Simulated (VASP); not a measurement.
# Na (Im-3m) in VASP: a series of runs

Runs on Na. Level: PBEsol. Tasks: elastic constants.

Everything below comes from runs of VASP 6.6.1. Logs are shortened: lines on timing, memory, paths and dates and some standing lists are left out, and cuts for length are marked.

### Step 1. The cell of the first run

The structure is cubic, space group Im-3m (No. 229). Conventional cell: a = 4.170 Å, b = 4.170 Å, c = 4.170 Å, α = 90.00°, β = 90.00°, γ = 90.00°. Na (site symmetry m-3m) has 14 Na at 3.61 to 4.17 Å within 4.7 Å.

### Step 2. Elastic constants, PBEsol

File INCAR:

```
SYSTEM = Na
PREC     = Accurate       ! precision mode
ENCUT    = 600            ! plane-wave cutoff, eV
EDIFF    = 1E-8           ! SCF threshold, eV
ISMEAR   = -1             ! smearing method
SIGMA    = 0.08           ! smearing width, eV
LREAL    = .FALSE.        ! projectors in reciprocal space
LASPH    = .TRUE.         ! aspherical terms in the spheres
NELM     = 60             ! most SCF steps
ALGO     = Normal         ! electronic algorithm
ISIF     = 3              ! what is computed and relaxed
LWAVE    = .FALSE.        ! write WAVECAR
LCHARG   = .FALSE.        ! write CHGCAR
GGA      = PS             ! functional
IBRION   = 6              ! ionic algorithm
NFREE    = 2            
POTIM    = 0.015          ! step
NSW      = 1              ! ionic steps
```

File KPOINTS:

```
regular mesh
0
G
  16 16 16
  0 0 0
```

File POSCAR:

```
Na
1.0
   -2.0851031346      2.0851031346      2.0851031346
    2.0851031346     -2.0851031346      2.0851031346
    2.0851031346      2.0851031346     -2.0851031346
Na
1
Direct
    0.0000000000      0.0000000000      0.0000000000
```

Potentials or basis: VASP PAW PBE potentials, release 64 (Na_pv).

Run with:

```sh
> cat potpaw_PBE.64/Na_pv/POTCAR > POTCAR
> mpirun -np 1 vasp_std > vasp.out
```

OUTCAR:

```text
SYSTEM = Na
   PREC = Accurate
   ENCUT = 600
   EDIFF = 1E-8
   ISMEAR = -1
   LREAL = .FALSE.
   LASPH = .TRUE.
   NELM = 60
   ISIF = 3
   GGA = PS
   IBRION = 6
   NFREE = 2
   POTIM = 0.015
   NSW = 1

 ion  position               nearest neighbor table
   1  0.000  0.000  0.000-

  LATTYP: Found a body centered cubic cell.
 ALAT       =     4.1702062692

  Lattice vectors:

 A1 = (  -2.0851031346,   2.0851031346,   2.0851031346)
 A2 = (   2.0851031346,  -2.0851031346,   2.0851031346)
 A3 = (   2.0851031346,   2.0851031346,  -2.0851031346)

Analysis of symmetry for initial positions (statically):
=====================================================================
 Subroutine PRICEL returns:
 Original cell was already a primitive cell.

 Routine SETGRP: Setting up the symmetry group for a
 body centered cubic supercell.

 Subroutine GETGRP returns: Found 48 space group operations
 (whereof 48 operations were pure point group operations)
 out of a pool of 48 trial point group operations.

The static configuration has the point symmetry O_h .

Analysis of symmetry for dynamics (positions and initial velocities):
=====================================================================
 Subroutine PRICEL returns:
 Original cell was already a primitive cell.

 Routine SETGRP: Setting up the symmetry group for a
 body centered cubic supercell.

 Subroutine GETGRP returns: Found 48 space group operations
 (whereof 48 operations were pure point group operations)
 out of a pool of 48 trial point group operations.

The dynamic configuration has the point symmetry O_h .

 Subroutine INISYM returns: Found 48 space group operations
 (whereof 48 operations are pure point group operations),
 and found     1 'primitive' translations

----------------------------------------------------------------------------------------

                                     Primitive cell

  volume of cell :      36.2612

  direct lattice vectors                    reciprocal lattice vectors
    -2.085103135  2.085103135  2.085103135     0.000000000  0.239796292  0.239796292
     2.085103135 -2.085103135  2.085103135     0.239796292  0.000000000  0.239796292
     2.085103135  2.085103135 -2.085103135     0.239796292  0.239796292  0.000000000

  length of vectors
     3.611504568  3.611504568  3.611504568     0.339123168  0.339123168  0.339123168

  position of ions in fractional coordinates (direct lattice)
     0.000000000  0.000000000  0.000000000

  ion indices of the primitive-cell ions
   primitive index   ion index
                 1           1

----------------------------------------------------------------------------------------

 KPOINTS: regular mesh

Automatic generation of k-mesh.
 Grid dimensions read from file:
 generate k-points for:   16   16   16

 Generating k-lattice:

  Cartesian coordinates                     Fractional coordinates (reciprocal lattice)
     0.000000000  0.014987268  0.014987268     0.062500000  0.000000000  0.000000000
     0.014987268  0.000000000  0.014987268     0.000000000  0.062500000  0.000000000
     0.014987268  0.014987268  0.000000000     0.000000000  0.000000000  0.062500000

[... 94 lines left out ...]

--------------------------------------- Ionic step        1  -------------------------------------------

 number of electron       6.9999991 magnetization

 Free energy of the ion-electron system (eV)
  ---------------------------------------------------
  ext. energy  EPLUGINS =         0.00000000
  ---------------------------------------------------
  free energy    TOTEN  =        -1.40467406 eV

  energy without entropy =       -1.39514638  energy(sigma->0) =       -1.39991022

------------------------ aborting loop because EDIFF is reached ----------------------------------------

  FORCE on cell =-STRESS in cart. coord.  units (eV):
  Direction    XX          YY          ZZ          XY          YZ          ZX
  --------------------------------------------------------------------------------------
  -------------------------------------------------------------------------------------
  Total        0.0005110      0.0005110      0.0005110     -0.0000000     -0.0000000      0.0000000
  in kB        0.0225779      0.0225779      0.0225779     -0.0000000     -0.0000000      0.0000000
  external PRESSURE =       0.0225779 kB  Pullay stress =       0.0000000 kB
[... 86 lines left out ...]
  FREE ENERGIE OF THE ION-ELECTRON SYSTEM (eV)
  ---------------------------------------------------
  free  energy   TOTEN  =        -1.4044412062 eV

  energy  without entropy=       -1.3949947838  energy(sigma->0) =       -1.39971799

[... ionic steps 4 to 12 ...]

--------------------------------------- Ionic step       13  -------------------------------------------

 number of electron       6.9999992 magnetization

------------------------ aborting loop because EDIFF is reached ----------------------------------------
[... 65 lines left out ...]
--------------------------------------- Ionic step       15  -------------------------------------------

 number of electron       6.9999997 magnetization

 Free energy of the ion-electron system (eV)
  ---------------------------------------------------
  ext. energy  EPLUGINS =         0.00000000
  ---------------------------------------------------
  free energy    TOTEN  =        -1.40468247 eV

  energy without entropy =       -1.39515479  energy(sigma->0) =       -1.39991863

 E-fermi :   0.3691     XC(G=0):  -6.5596

 val. band max:        0.3586468749   @ k =  -0.3750   0.4375   0.1250
 cond. band min:       0.4195571740   @ k =  -0.4375   0.4375   0.0625
 fundamental gap:      0.0609102991
 Fermi energy:         0.3690661852

 k-point     1 :       0.0000    0.0000    0.0000
  band No.  band energies     occupation
      1     -24.3993      2.00000
      2     -24.3993      2.00000
      3     -24.3993      2.00000
      4      -2.9559      2.00000
      5      12.2451      0.00000
      6      12.2451      0.00000
      7      12.2451      0.00000
[... 221 lines left out ...]
 k-point    24 :       0.2500    0.1875    0.0000
  band No.  band energies     occupation
      1     -24.4297      2.00000
      2     -24.4118      2.00000
      3     -24.4025      2.00000
      4      -0.4316      1.99991
      5       4.6805      0.00000
      6       5.9605      0.00000
      7       9.1218      0.00000

 [... further k-points ...]

------------------------ aborting loop because EDIFF is reached ----------------------------------------

  FORCE on cell =-STRESS in cart. coord.  units (eV):
  Direction    XX          YY          ZZ          XY          YZ          ZX
  --------------------------------------------------------------------------------------
  -------------------------------------------------------------------------------------
  Total        0.0003889      0.0003889      0.0003889      0.0000000     -0.0000000     -0.0000000
  in kB        0.0171834      0.0171834      0.0171834      0.0000000     -0.0000000     -0.0000000
  external PRESSURE =       0.0171834 kB  Pullay stress =       0.0000000 kB
[... 16 lines left out ...]
  FREE ENERGIE OF THE ION-ELECTRON SYSTEM (eV)
  ---------------------------------------------------
  free  energy   TOTEN  =        -1.4046824652 eV

  energy  without entropy=       -1.3951547882  energy(sigma->0) =       -1.39991863

 INTERNAL STRAIN TENSORS FROM STRAINED CELLS
 ============================================

 INTERNAL STRAIN TENSOR FOR ION    1 for displacements in x,y,z  (eV/Angst):
          X           Y           Z          XY          YZ          ZX
  --------------------------------------------------------------------------------
  x     0.00000     0.00000     0.00000     0.00000     0.00000     0.00000
  y     0.00000     0.00000     0.00000     0.00000     0.00000     0.00000
  z    -0.00000     0.00000    -0.00000    -0.00000    -0.00000     0.00000

 INTERNAL STRAIN TENSORS FROM DISPLACED ATOMS
 ============================================

 INTERNAL STRAIN TENSOR FOR ION    1 for displacements in x,y,z  (eV/Angst):
          X           Y           Z          XY          YZ          ZX
  --------------------------------------------------------------------------------
  x     0.00000     0.00000     0.00000     0.00000     0.00000     0.00000
  y     0.00000     0.00000     0.00000     0.00000     0.00000     0.00000
  z     0.00000     0.00000     0.00000     0.00000     0.00000     0.00000

 Eigenvectors and eigenvalues of the dynamical matrix
 ----------------------------------------------------

   1 f/i=    0.000000 THz     0.000000 2PiTHz    0.000000 cm-1     0.000000 meV
             X         Y         Z           dx          dy          dz
      0.000000  0.000000  0.000000    -0.849899    0.526946    0.000000

   2 f/i=    0.000000 THz     0.000000 2PiTHz    0.000000 cm-1     0.000000 meV
             X         Y         Z           dx          dy          dz
      0.000000  0.000000  0.000000     0.000000    0.000000    1.000000

   3 f/i=    0.000000 THz     0.000000 2PiTHz    0.000000 cm-1     0.000000 meV
             X         Y         Z           dx          dy          dz
      0.000000  0.000000  0.000000    -0.526946   -0.849899    0.000000

--------------------------------------------------------------------------------------------------------

 ELASTIC MODULI CONTR FROM IONIC RELAXATION (kBar)
 Direction    XX          YY          ZZ          XY          YZ          ZX
 --------------------------------------------------------------------------------
 XX           0.0000      0.0000      0.0000      0.0000      0.0000      0.0000
 YY           0.0000      0.0000      0.0000      0.0000      0.0000      0.0000
 ZZ           0.0000      0.0000      0.0000      0.0000      0.0000      0.0000
 XY           0.0000      0.0000      0.0000      0.0000      0.0000      0.0000
 YZ           0.0000      0.0000      0.0000      0.0000      0.0000      0.0000
 ZX           0.0000      0.0000      0.0000      0.0000      0.0000      0.0000
 --------------------------------------------------------------------------------

 TOTAL ELASTIC MODULI (kBar)
 Direction    XX          YY          ZZ          XY          YZ          ZX
 --------------------------------------------------------------------------------
 XX          86.2016     71.7963     71.7963     -0.0000     -0.0000     -0.0000
 YY          71.7963     86.2016     71.7963     -0.0000     -0.0000      0.0000
 ZZ          71.7963     71.7963     86.2016     -0.0000      0.0000      0.0000
 XY          -0.0000     -0.0000     -0.0000     66.1151     -0.0000      0.0000
 YZ          -0.0000     -0.0000      0.0000     -0.0000     66.1151      0.0000
 ZX          -0.0000      0.0000      0.0000      0.0000      0.0000     66.1151
 --------------------------------------------------------------------------------
```

It took 15 min on 1 thread of Oxide Virtual Turin-like, shared host; peak memory 0.59 GiB.

What came out:

* Elastic constants C11, C12, C44: 9, 7, 7 GPa
* Voigt bulk modulus: 8 GPa

Elastic tensor in Voigt notation (GPa, in the Cartesian axes of the cell as first typed):
```
9 7 7 0 0 0
7 9 7 0 0 0
7 7 9 0 0 0
0 0 0 7 0 0
0 0 0 0 7 0
0 0 0 0 0 7
```

Clamped-ion elastic tensor (GPa):
```
9 7 7 0 0 0
7 9 7 0 0 0
7 7 9 0 0 0
0 0 0 7 0 0
0 0 0 0 7 0
0 0 0 0 0 7
```

Caveat: the PAW data sets were made with another functional, which shifts forces and pressure a little.

### Step 3. Elastic constants, PBEsol

This run uses another cell than the first one, of 25.88 Å³/atom, 0.714 times its volume.

File INCAR:

```
SYSTEM = Na
PREC = Accurate
ENCUT = 600
EDIFF = 1E-8
ISMEAR = -1
SIGMA = 0.08
LREAL = .False.
LASPH = .True.
NELM = 100
ALGO = Normal
ISIF = 3
LWAVE = .False.
LCHARG = .False.
GGA = PS
IBRION = 6
NFREE = 2
POTIM = 0.015
NSW = 1
```

File KPOINTS:

```
Automatic mesh
0
Gamma
  16 16 16
  0 0 0
```

File POSCAR:

```
Na
1.0
   -1.8632769965      1.8632769965      1.8632769965
    1.8632769965     -1.8632769965      1.8632769965
    1.8632769965      1.8632769965     -1.8632769965
Na
1
Direct
    0.0000000000      0.0000000000      0.0000000000
```

Potentials or basis: VASP PAW PBE potentials, release 64 (Na_pv).

Run with:

```sh
> cat potpaw_PBE.64/Na_pv/POTCAR > POTCAR
> mpirun -np 1 vasp_std > vasp.out
```

It took 15 min on 1 thread of Oxide Virtual Turin-like, shared host; peak memory 0.44 GiB.

It converged, with:

- Elastic constants C11, C12, C44: 26, 23, 12 GPa
- Voigt bulk modulus: 24 GPa

Elastic tensor in Voigt notation (GPa, in the Cartesian axes of the cell as first typed):
```
26 23 23  0  0  0
23 26 23  0  0  0
23 23 26  0  0  0
 0  0  0 12  0  0
 0  0  0  0 12  0
 0  0  0  0  0 12
```

Clamped-ion elastic tensor (GPa):
```
26 23 23  0  0  0
23 26 23  0  0  0
23 23 26  0  0  0
 0  0  0 12  0  0
 0  0  0  0 12  0
 0  0  0  0  0 12
```

On the elastic constants: the cell is under a pressure of 5.0 GPa, the mean of the first three numbers on the first "in kB" line of OUTCAR. That line isn't among those quoted here. With IBRION = 6, VASP's tables follow a convention in which the nine constants of the upper-left block (C11, C12, …, C33) lack the cell's pressure, while stability, moduli and sound speeds follow from the slopes of stress against strain, which include it. So 5.0 GPa was added to those nine, and the others, such as C44, are unchanged. That makes C11 26 GPa in place of 21, and the Voigt bulk modulus 24 GPa in place of 19.

Caveat: the cell is under stress, which shifts elastic constants; the PAW data sets were made with another functional, which shifts forces and pressure a little.

### Step 4. Elastic constants, PBEsol

File INCAR:

```
ALGO     = Normal         # electronic algorithm
EDIFF    = 1E-8           # SCF threshold, eV
ENCUT    = 600            # plane-wave cutoff, eV
GGA      = PS             # functional
IBRION   = 6              # ionic algorithm
ISIF     = 3              # what is computed and relaxed
ISMEAR   = -1             # smearing method
LASPH    = T              # aspherical terms in the spheres
LCHARG   = F              # write CHGCAR
LREAL    = F              # projectors in reciprocal space
LWAVE    = F              # write WAVECAR
NELM     = 60             # most SCF steps
NFREE    = 2            
NSW      = 1              # ionic steps
POTIM    = 0.015          # step
PREC     = Accurate       # precision mode
SIGMA    = 0.08           # smearing width, eV
```

File KPOINTS:

```
k-points
0
Gamma
  16 16 16
```

File POSCAR:

```
Na
1.0
   -2.0851031346      2.0851031346      2.0851031346
    2.0851031346     -2.0851031346      2.0851031346
    2.0851031346      2.0851031346     -2.0851031346
Na
1
Direct
    0.0000000000      0.0000000000      0.0000000000
```

Run with:

```sh
> cat potpaw_PBE.64/Na_pv/POTCAR > POTCAR
> mpirun -np 1 vasp_std > vasp.out
```

It took 20 min on 1 thread of Oxide Virtual Turin-like, shared host; peak memory 0.59 GiB.

The run converged. Its results:

```
Elastic constants C11, C12, C44 : 9, 7, 7 GPa
Voigt bulk modulus              : 8 GPa
```

Elastic tensor in Voigt notation (GPa, in the Cartesian axes of the cell as first typed):
```
9 7 7 0 0 0
7 9 7 0 0 0
7 7 9 0 0 0
0 0 0 7 0 0
0 0 0 0 7 0
0 0 0 0 0 7
```

Clamped-ion elastic tensor (GPa):
```
9 7 7 0 0 0
7 9 7 0 0 0
7 7 9 0 0 0
0 0 0 7 0 0
0 0 0 0 7 0
0 0 0 0 0 7
```

Caveat: the PAW data sets were made with another functional, which shifts forces and pressure a little.
